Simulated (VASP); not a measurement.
# WSe (Fm-3m) in VASP: single point with r2SCAN

Aim: the single point of WSe with r2SCAN.

Program: VASP 6.6.1. These are calculated values, not measurements. Logs are shortened: lines on timing, memory, paths and dates and some standing lists are left out, and cuts for length are marked.

**1. The cell of the first run**

Symmetry: Fm-3m, No. 225, cubic system. Conventional cell: a = 5.165 Å, b = 5.165 Å, c = 5.165 Å, α = 90.00°, β = 90.00°, γ = 90.00°. Within 3.4 Å of W (site symmetry m-3m) lie 6 Se at 2.58 Å. Within 3.4 Å of Se (site symmetry m-3m) lie 6 W at 2.58 Å.

**2. Single point, r2SCAN, collinear spin**

File POSCAR:

```
WSe
1.0
    0.0000000000      2.5823482574      2.5823482574
    2.5823482574      0.0000000000      2.5823482574
    2.5823482574      2.5823482574      0.0000000000
W Se
1 1
Direct
    0.0000000000      0.0000000000      0.0000000000
    0.5000000000      0.5000000000      0.5000000000
```

File INCAR.step1:

```
PREC = Accurate
ENCUT = 550
ISMEAR = 0
SIGMA = 0.1
LREAL = F
LASPH = T
NELM = 200
ISPIN = 2
MAGMOM = 2.5 0
LMAXMIX = 4
NBANDS = 21
GGA = PE
ALGO = Normal
EDIFF = 1E-5
LWAVE = T
LCHARG = F
GGA_COMPAT = F
```

File INCAR.step2:

```
PREC = Accurate
ENCUT = 550
EDIFF = 1E-6
ISMEAR = 0
SIGMA = 0.1
LREAL = F
LASPH = T
NELM = 200
ALGO = Normal
ISIF = 2
LWAVE = F
LCHARG = T
ISPIN = 2
MAGMOM = 2.5 0
LORBIT = 11
LMAXMIX = 4
METAGGA = R2SCAN
LMIXTAU = T
LELF = T
LVHAR = T
NBANDS = 21
ISTART = 1
GGA_COMPAT = F
```

File KPOINTS:

```
regular mesh
0
Gamma
  14 14 14
```

Potentials or basis: VASP PAW PBE potentials, release 64 (W_sv, Se).

Started as:

```
$ cat potpaw_PBE.64/W_sv/POTCAR potpaw_PBE.64/Se/POTCAR > POTCAR
$ cp INCAR.step1 INCAR
$ mpirun -np 1 vasp_std > vasp.out
$ cp INCAR.step2 INCAR
$ mpirun -np 1 vasp_std > vasp.out
```

OUTCAR:

```text
PREC = Accurate
   ENCUT = 550
   EDIFF = 1E-6
   ISMEAR = 0
   LREAL = F
   LASPH = T
   NELM = 200
   ISIF = 2
   ISPIN = 2
   LORBIT = 11
   METAGGA = R2SCAN
   ISTART = 1

 ion  position               nearest neighbor table
   1  0.000  0.000  0.000-   2 2.58   2 2.58   2 2.58   2 2.58   2 2.58   2 2.58
   2  0.500  0.500  0.500-   1 2.58   1 2.58   1 2.58   1 2.58   1 2.58   1 2.58

  LATTYP: Found a face centered cubic cell.
 ALAT       =     5.1646965148

  Lattice vectors:

 A1 = (   0.0000000000,   2.5823482574,   2.5823482574)
 A2 = (   2.5823482574,   0.0000000000,   2.5823482574)
 A3 = (   2.5823482574,   2.5823482574,   0.0000000000)

Analysis of symmetry for initial positions (statically):
=====================================================================
 Subroutine PRICEL returns:
 Original cell was already a primitive cell.

 Routine SETGRP: Setting up the symmetry group for a
 face centered cubic supercell.

 Subroutine GETGRP returns: Found 48 space group operations
 (whereof 48 operations were pure point group operations)
 out of a pool of 48 trial point group operations.

The static configuration has the point symmetry O_h .

Analysis of symmetry for dynamics (positions and initial velocities):
=====================================================================
 Subroutine PRICEL returns:
 Original cell was already a primitive cell.

 Routine SETGRP: Setting up the symmetry group for a
 face centered cubic supercell.

 Subroutine GETGRP returns: Found 48 space group operations
 (whereof 48 operations were pure point group operations)
 out of a pool of 48 trial point group operations.

The dynamic configuration has the point symmetry O_h .

Analysis of structural, dynamic, and magnetic symmetry:
=====================================================================
 Subroutine PRICEL returns:
 Original cell was already a primitive cell.

 Routine SETGRP: Setting up the symmetry group for a
 face centered cubic supercell.

 Subroutine GETGRP returns: Found 48 space group operations
 (whereof 48 operations were pure point group operations)
 out of a pool of 48 trial point group operations.

The overall configuration has the point symmetry O_h .

 Subroutine INISYM returns: Found 48 space group operations
 (whereof 48 operations are pure point group operations),
 and found     1 'primitive' translations

----------------------------------------------------------------------------------------

                                     Primitive cell

  volume of cell :      34.4409

  direct lattice vectors                    reciprocal lattice vectors
     0.000000000  2.582348257  2.582348257    -0.193622219  0.193622219  0.193622219
     2.582348257  0.000000000  2.582348257     0.193622219 -0.193622219  0.193622219
     2.582348257  2.582348257  0.000000000     0.193622219  0.193622219 -0.193622219

  length of vectors
     3.651991928  3.651991928  3.651991928     0.335363521  0.335363521  0.335363521

  position of ions in fractional coordinates (direct lattice)
     0.000000000  0.000000000  0.000000000
     0.500000000  0.500000000  0.500000000

  ion indices of the primitive-cell ions
   primitive index   ion index
                 1           1
                 2           2

----------------------------------------------------------------------------------------

 KPOINTS: regular mesh

Automatic generation of k-mesh.
 Grid dimensions read from file:
 generate k-points for:   14   14   14

 Generating k-lattice:

  Cartesian coordinates                     Fractional coordinates (reciprocal lattice)
    -0.013830159  0.013830159  0.013830159     0.071428571  0.000000000  0.000000000
     0.013830159 -0.013830159  0.013830159     0.000000000  0.071428571  0.000000000
     0.013830159  0.013830159 -0.013830159     0.000000000  0.000000000  0.071428571

  Length of vectors
     0.023954537  0.023954537  0.023954537

  Shift w.r.t. Gamma in fractional coordinates (k-lattice)
     0.000000000  0.000000000  0.000000000

 Subroutine IBZKPT returns following result:
 ===========================================

 Found    104 irreducible k-points:

 Following reciprocal coordinates:
            Coordinates               Weight
  0.000000  0.000000  0.000000      1.000000
  0.071429  0.000000  0.000000      8.000000
  0.142857  0.000000  0.000000      8.000000
  0.214286  0.000000  0.000000      8.000000
  0.285714  0.000000  0.000000      8.000000
  0.357143  0.000000  0.000000      8.000000
[... 16 lines left out ...]
  0.214286  0.142857  0.000000     24.000000
  0.285714  0.142857  0.000000     24.000000
 [... further k-points ...]
   k-points           NKPTS =    104   k-points in BZ     NKDIM =    104   number of bands    NBANDS=     21
   number of dos      NEDOS =    301   number of ions     NIONS =      2
   total plane-waves  NPLWV =  21952
   dimension x,y,z NGX =    28 NGY =   28 NGZ =   28
   dimension x,y,z NGXF=    56 NGYF=   56 NGZF=   56
   ions per type =               1   1
   NGX,Y,Z   is equivalent  to a cutoff of  12.75, 12.75, 12.75 a.u.
   NGXF,Y,Z  is equivalent  to a cutoff of  25.49, 25.49, 25.49 a.u.
 SYSTEM =  unknown system
   PREC   = accura    normal or accurate (medium, high low for compatibility)
   ISTART =      1    job   : 0-new  1-cont  2-samecut
   ICHARG =      0    charge: 1-file 2-atom 10-const
   ISPIN  =      2    spin polarized calculation?
   LNONCOLLINEAR =      F non collinear calculations
   LSORBIT =      F    spin-orbit coupling
   LASPH  =      T    aspherical Exc in radial PAW
   ENCUT  =  550.0 eV  40.42 Ry    6.36 a.u.   6.98  6.98  6.98*2*pi/ulx,y,z
   NELM   =    200;   NELMIN=  2; NELMDL=  0     # of ELM steps
   EDIFF  = 0.1E-05   stopping-criterion for ELM
   LREAL  =      F    real-space projection
   EDIFFG = 0.1E-04   stopping-criterion for IOM
   NSW    =      0    number of steps for IOM
   IBRION =     -1    ionic relax: 0-MD 1-quasi-New 2-CG
   NFREE  =      0    steps in history (QN), initial steepest desc. (CG)
   ISIF   =      2    stress and relaxation
   ISYM   =      2    0-nonsym 1-usesym 2-fastsym
   POTIM  = 0.5000    time-step for ionic-motion
   TEBEG  =    0.0;   TEEND  =   0.0 temperature during run
   PSTRESS=    0.0 pullay stress
   NELECT =      20.0000    total number of electrons
   NUPDOWN=      -1.0000    fix difference up-down
   EMIN   =  10.00;   EMAX   =-10.00  energy-range for DOS
   EFERMI =   0.00;   METHOD = LEGACY
   ISMEAR =     0;   SIGMA  =   0.10  broadening in eV -4-tet -1-fermi 0-gaus
   EFERMI_NEDOS =   21; number of points for ismear=-14 and -15
   IALGO  =     38    algorithm
   IMIX   =      4    mixing-type and parameters
     AMIX     =   0.40;   BMIX     =  1.00
     AMIX_MAG =   1.60;   BMIX_MAG =  1.00
  volume/ion in A,a.u.               =      17.22       116.21
  Fermi-wavevector in a.u.,A,eV,Ry     =   1.365820  2.581025 25.381169  1.865463
  Thomas-Fermi vector in A             =   2.492015
   LORBIT       =     11    0 simple, 1 ext, 2 COOP (PROOUT), +10 PAW based schemes
   METAGGA = R2SCAN    functional components
   LHFCALC =     F    Hartree Fock is set to
   AEXX    =    0.0000 exact exchange contribution
   IVDW    =     0    specifies the selected vdW correction
   LEPSILON=     F    determine dielectric tensor
   LRPA    =     F    only Hartree local field effects (RPA)
 spin polarized calculation
 Gauss-broadening in eV      SIGMA  =   0.10
  energy-cutoff  :      550.00
  volume of cell :       34.44
 maximum number of plane-waves:      1026
   NGX = 13   NGY = 13   NGZ = 13

 number of electron      20.0000001 magnetization       0.0004023

 Free energy of the ion-electron system (eV)
  ---------------------------------------------------
  ext. energy  EPLUGINS =         0.00000000
  ---------------------------------------------------
  free energy    TOTEN  =       -63.13043671 eV

  energy without entropy =      -63.11528671  energy(sigma->0) =      -63.12286171

 E-fermi :   9.8637     XC(G=0): -12.9191

 val. band max:        9.8636921991   @ k =   0.5000   0.1429   0.0714
 cond. band min:       9.8682098443   @ k =   0.4286   0.1429   0.0000
 fundamental gap:      0.0045176451
 Fermi energy:         9.8637355782

 spin component 1

 k-point     1 :       0.0000    0.0000    0.0000
  band No.  band energies     occupation
      1     -66.6681      1.00000
      2     -30.2955      1.00000
      3     -30.2955      1.00000
      4     -30.2955      1.00000
      5      -7.8534      1.00000
      6       6.8346      1.00000
[... 13 lines left out ...]
     20      25.3309      0.00000
     21      25.3309      0.00000

 k-point     2 :       0.0714    0.0000    0.0000
  band No.  band energies     occupation
      1     -66.6679      1.00000
      2     -30.3016      1.00000
      3     -30.2960      1.00000
      4     -30.2960      1.00000
      5      -7.7769      1.00000
      6       6.0147      1.00000
[... 13 lines left out ...]
     20      25.1320      0.00000
     21      25.9233      0.00000

 k-point     3 :       0.1429    0.0000    0.0000
  band No.  band energies     occupation
      1     -66.6673      1.00000
      2     -30.3187      1.00000
      3     -30.2975      1.00000
      4     -30.2975      1.00000
      5      -7.5537      1.00000
      6       4.7551      1.00000
[... 13 lines left out ...]
     20      24.8268      0.00000
     21      26.7034      0.00000
[... 457 lines left out ...]
 k-point    23 :       0.2143    0.1429    0.0000
  band No.  band energies     occupation
      1     -66.6665      1.00000
      2     -30.3315      1.00000
      3     -30.3071      1.00000
      4     -30.3054      1.00000
      5      -7.2441      1.00000
      6       3.2357      1.00000
[... 13 lines left out ...]
     20      27.3080      0.00000
     21      28.0566      0.00000

 k-point    24 :       0.2857    0.1429    0.0000
  band No.  band energies     occupation
      1     -66.6658      1.00000
      2     -30.3539      1.00000
      3     -30.3104      1.00000
      4     -30.3075      1.00000
      5      -6.9143      1.00000
      6       2.5246      1.00000
[... 13 lines left out ...]
     20      26.6823      0.00000
     21      28.1192      0.00000

 [... further k-points ...]

 spin component 2

 k-point     1 :       0.0000    0.0000    0.0000
  band No.  band energies     occupation
      1     -66.6679      1.00000
      2     -30.2952      1.00000
      3     -30.2952      1.00000
      4     -30.2952      1.00000
      5      -7.8534      1.00000
      6       6.8346      1.00000
[... 13 lines left out ...]
     20      25.3311      0.00000
     21      25.3311      0.00000

 k-point     2 :       0.0714    0.0000    0.0000
  band No.  band energies     occupation
      1     -66.6677      1.00000
      2     -30.3013      1.00000
      3     -30.2958      1.00000
      4     -30.2957      1.00000
      5      -7.7768      1.00000
      6       6.0148      1.00000
[... 13 lines left out ...]
     20      25.1321      0.00000
     21      25.9235      0.00000

 k-point     3 :       0.1429    0.0000    0.0000
  band No.  band energies     occupation
      1     -66.6671      1.00000
      2     -30.3184      1.00000
      3     -30.2972      1.00000
      4     -30.2972      1.00000
      5      -7.5536      1.00000
      6       4.7552      1.00000
[... 13 lines left out ...]
     20      24.8270      0.00000
     21      26.7036      0.00000
[... 457 lines left out ...]
 k-point    23 :       0.2143    0.1429    0.0000
  band No.  band energies     occupation
      1     -66.6663      1.00000
      2     -30.3312      1.00000
      3     -30.3069      1.00000
      4     -30.3051      1.00000
      5      -7.2441      1.00000
      6       3.2358      1.00000
[... 13 lines left out ...]
     20      27.3081      0.00000
     21      28.0568      0.00000

 k-point    24 :       0.2857    0.1429    0.0000
  band No.  band energies     occupation
      1     -66.6656      1.00000
      2     -30.3536      1.00000
      3     -30.3101      1.00000
      4     -30.3072      1.00000
      5      -6.9143      1.00000
      6       2.5247      1.00000
[... 13 lines left out ...]
     20      26.6824      0.00000
     21      28.1193      0.00000

 [... further k-points ...]
[... 5 lines left out ...]
  --------------------------------------------------------------------------------------
  -------------------------------------------------------------------------------------
  Total        0.8570026      0.8570026      0.8570026     -0.0000000      0.0000000      0.0000000
  in kB       39.8674354     39.8674354     39.8674354     -0.0000000      0.0000000      0.0000000
  external PRESSURE =      39.8674354 kB  Pullay stress =       0.0000000 kB

 VOLUME and BASIS-vectors are now :
 -----------------------------------------------------------------------------
  energy-cutoff  :      550.00
  volume of cell :       34.44
      direct lattice vectors                 reciprocal lattice vectors
     0.000000000  2.582348257  2.582348257    -0.193622219  0.193622219  0.193622219
     2.582348257  0.000000000  2.582348257     0.193622219 -0.193622219  0.193622219
     2.582348257  2.582348257  0.000000000     0.193622219  0.193622219 -0.193622219

 POSITION                                       TOTAL-FORCE (eV/Angst)
 -----------------------------------------------------------------------------------
      0.00000      0.00000      0.00000         0.000000     -0.000000      0.000000
      2.58235      2.58235      2.58235        -0.000000      0.000000     -0.000000
 -----------------------------------------------------------------------------------
    total drift:                               -0.000000      0.000000      0.000000

  FREE ENERGIE OF THE ION-ELECTRON SYSTEM (eV)
  ---------------------------------------------------
  free  energy   TOTEN  =       -63.1304367057 eV

  energy  without entropy=      -63.1152867070  energy(sigma->0) =      -63.12286171

 total charge

# of ion       s       p       d       tot
------------------------------------------
    1        2.270   6.155   3.554  11.979
    2        1.421   2.455   0.172   4.047
--------------------------------------------------
tot          3.691   8.609   3.726  16.026

 magnetization (x)

# of ion       s       p       d       tot
------------------------------------------
    1        0.000   0.000   0.000   0.000
    2        0.000  -0.000   0.000   0.000
--------------------------------------------------
tot          0.000  -0.000   0.000   0.000
```

It took 20 min on 1 thread of Oxide Virtual Turin-like, shared host; peak memory 0.24 GiB.

Results:

```
Free energy                                           : -63.1304 eV
Pressure                                              : 4.0 GPa
Band gap on the k mesh                                : zero (filled and empty bands overlap)
Net moment                                            : 0.00 μB per cell
Valence electrons inside the program's atomic spheres : W 11.98; Se 4.05
```

Levels at points of the mesh, in eV from the Fermi level:
Spin up:
```tsv
k point	band 7	band 8	band 9	band 10	band 11	band 12	band 13	band 14
(0.00, 0.00, 0.00)	-3.03	-3.03	-2.42	-2.42	-2.42	-1.86	-1.86	2.18
(0.50, 0.00, 0.00)	-6.62	-6.62	0.04	0.04	0.51	2.32	5.79	5.79
(0.50, 0.50, 0.00)	-4.75	-4.75	-4.28	-0.76	0.39	0.84	0.84	2.66
```
Spin down:
| k point | band 7 | band 8 | band 9 | band 10 | band 11 | band 12 | band 13 | band 14 |
| --- | --- | --- | --- | --- | --- | --- | --- | --- |
| (0.00, 0.00, 0.00) | -3.03 | -3.03 | -2.42 | -2.42 | -2.42 | -1.86 | -1.86 | 2.18 |
| (0.50, 0.00, 0.00) | -6.62 | -6.62 | 0.04 | 0.04 | 0.51 | 2.32 | 5.79 | 5.79 |
| (0.50, 0.50, 0.00) | -4.75 | -4.75 | -4.28 | -0.76 | 0.39 | 0.84 | 0.84 | 2.66 |

Caveat: the cell stands under pressure; the PAW data sets were made with another functional, which shifts forces and pressure a little; spin-orbit coupling is left out, which moves the levels of the heavy elements.
